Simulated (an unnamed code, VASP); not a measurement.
**One calculation of GaAs, two programs**

```
Ga As
1.0
     0.00000    2.90652    2.67400
     2.90652    0.00000    2.67400
     2.90652    2.90652    0.00000
Ga As
1 1
Direct
  0.00000 0.00000 0.00000
  0.75000 0.75000 0.75000
```

Alike in both runs: task single point; functional r2SCAN; k mesh 10 × 10 × 10; occupations gaussian, width 0.05 eV; no spin polarisation.

|  | VASP | unnamed code |
| --- | --- | --- |
| version | VASP 6.6.1 | unnamed code |
| potentials or method | VASP PAW PBE potentials, release 64 (Ga_d, As) | scalar-relativistic, plane waves, PAW |
| plane-wave cutoff (eV) | 520 | 500 |
| valence electrons in the cell | 18 | 28 |

VASP gave:

- gap on the k mesh at the Fermi level (eV): 0.66
- least direct gap on the mesh (eV): 0.66
- pressure (GPa): 0.5
- traceless stress, the component that is largest in VASP (GPa): 3.17

Problem. Which values does the unnamed code return?

Solution. gap on the k mesh at the Fermi level (eV): 0.68; least direct gap on the mesh (eV): 0.68; pressure (GPa): 0.4; traceless stress, the component that is largest in VASP (GPa): 3.18.

VASP's potentials were made for PBE, not for r2SCAN. The functional is the same, so the differences come from potentials, cutoffs and numerics. VASP's potentials hold 18 valence electrons a cell and the unnamed code's 28, so a difference there can come from the potentials and not from the codes.

How long it took:

- unnamed code: 15 s of wall time on 1 thread of an Intel Xeon at 2.7 GHz, started by `dft run input.yaml --threads 1 --pin off --max-ram 2560MiB --backend cpu --events-out ev --progress --plain --runs-dir out`.

Each time is that of a single run on a shared host, so it is rough. A time includes anything else that the run computed. The unnamed code was a development build. These times show the scale of the cost.
